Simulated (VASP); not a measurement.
# HgSe: single point with PBE

Crystal: HgSe.

```
Hg Se
1.0
    -2.21295    2.21295    3.13095
     2.21295   -2.21295    3.13095
     2.21295    2.21295   -3.13095
Hg Se
1 1
Direct
  0.25000 0.75000 0.50000
  0.50000 0.50000 0.00000
```

| Property | Result |
| --- | --- |
| Program | VASP 6.6.1 |
| Task | single point |
| Functional | PBE |
| Potentials or basis | VASP PAW PBE potentials, release 64 (Hg, Se) |
| Cutoff | 500 eV |
| k mesh | 18 × 18 × 18 |
| Occupations | gaussian, width 0.1 eV |
| Spin | no spin polarisation |

```json
{"Pressure": "0.2 GPa", "Band gap on the k mesh": "zero (filled and empty bands touch)"}
```

Levels at points of the mesh, in eV from the Fermi level:
```csv
k point,band 5,band 6,band 7,band 8,band 9,band 10,band 11,band 12,band 13,band 14
"(0.00, 0.00, 0.00)",-6.17,-6.17,-1.13,-0.09,-0.09,-0.09,5.50,5.50,5.50,8.25
"(0.50, 0.00, 0.00)",-6.13,-5.91,-5.02,-0.90,-0.90,1.01,6.20,6.20,6.72,9.12
"(0.50, 0.50, 0.00)",-6.08,-5.87,-4.76,-2.04,-2.04,2.60,3.11,8.20,9.34,9.35
"(0.50, 0.50, 0.50)",-6.08,-5.87,-4.77,-2.04,-2.04,2.60,3.11,8.19,9.35,9.35
```

Wall time 3.4 min on 1 thread of Intel(R) Xeon(R) Platinum 8375C CPU @ 2.90GHz (Ice Lake), on a shared host, peak memory 0.55 GiB.

Caveat: spin-orbit coupling is left out, which moves the levels of the heavy elements.
